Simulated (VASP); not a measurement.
Here is a VASP 6.6.1 calculation.

INCAR

```
SYSTEM = Hf
PREC = Accurate
ENCUT = 400
EDIFF = 1E-8
ISMEAR = -1
SIGMA = 0.03
LREAL = .FALSE.
LASPH = .TRUE.
NELM = 120
ALGO = Normal
ISIF = 2
LWAVE = .FALSE.
LCHARG = .FALSE.
GGA = PS
LEFG = .TRUE.
NBANDS = 11
GGA_COMPAT = .FALSE.
```

KPOINTS

```
Automatic mesh
0
G
  16 16 16
  0 0 0
```

The input POSCAR:

```
Hf
1.0
    0.0444000000      2.2422000000      2.2422000000
    2.2422000000      0.0444000000      2.2422000000
    2.2422000000      2.2422000000      0.0444000000
Hf
1
Direct
    0.0000000000      0.0000000000      0.0000000000
```

Potentials or basis: VASP PAW PBE potentials, release 64 (Hf_pv).

Command:

```sh
$ cat potpaw_PBE.64/Hf_pv/POTCAR > POTCAR
$ mpirun -np 1 vasp_std > vasp.out
```

(1) Predict the band gap on the k mesh.

(2) Estimate the pressure.

## Answers

(1) zero (bands 5 and 6 overlap by 1.56 eV).

(2) -2.0 GPa.

Caveat: the cell differs from its parent crystal (equal xy, yz and zx shear strains of +2 %); without QUAD_EFG the Cq values of the log hold for a quadrupole moment of 1 mb, not for the nuclei; the PAW data sets were made with another functional, which shifts forces and pressure a little; spin-orbit coupling is left out, which moves the levels of the heavy elements.

Cost: the VASP run behind this took 49 s on one MPI rank of Intel Xeon (Emerald Rapids). The host was shared with other jobs, which can slow a run.
